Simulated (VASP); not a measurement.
# Sr3Y: single point with LDA

The system is Sr3Y.

```xyz
4
Lattice="6.0383 0.0000 0.0000 0.0000 6.0383 0.0000 0.0000 0.0000 6.0383" Properties=species:S:1:pos:R:3 pbc="T T T"
Y     0.0000    0.0000    0.0000
Sr    3.0191    3.0191    0.0000
Sr    3.0191    0.0000    3.0191
Sr    0.0000    3.0191    3.0191
```

The cell was generated, and may not be a known phase.

```json
{"Program": "VASP 6.6.1", "Task": "single point", "Functional": "LDA", "Potentials or basis": "VASP PAW LDA potentials, release 64 (Y_sv, Sr_sv)", "Cutoff": "400 eV", "k mesh": "5 × 5 × 5", "Occupations": "fermi-dirac, width 0.0816 eV", "Spin": "no spin polarisation"}
```

```
Pressure               : -3.2 GPa
Band gap on the k mesh : zero (an odd number of electrons rules out a gap without spin polarisation)
```

Levels at points of the mesh, in eV from the Fermi level:
```
           k point  band 16  band 17  band 18  band 19  band 20  band 21  band 22  band 23  band 24  band 25
(0.00, 0.00, 0.00)   -18.34    -3.68    -0.75    -0.75    -0.75     0.03     0.03     0.03     1.03     1.03
```

It took 55 s on 1 thread of Intel(R) Xeon(R) Processor (Emerald Rapids) (shared host), peak memory 0.22 GiB.

Caveat: the cell stands under tension.
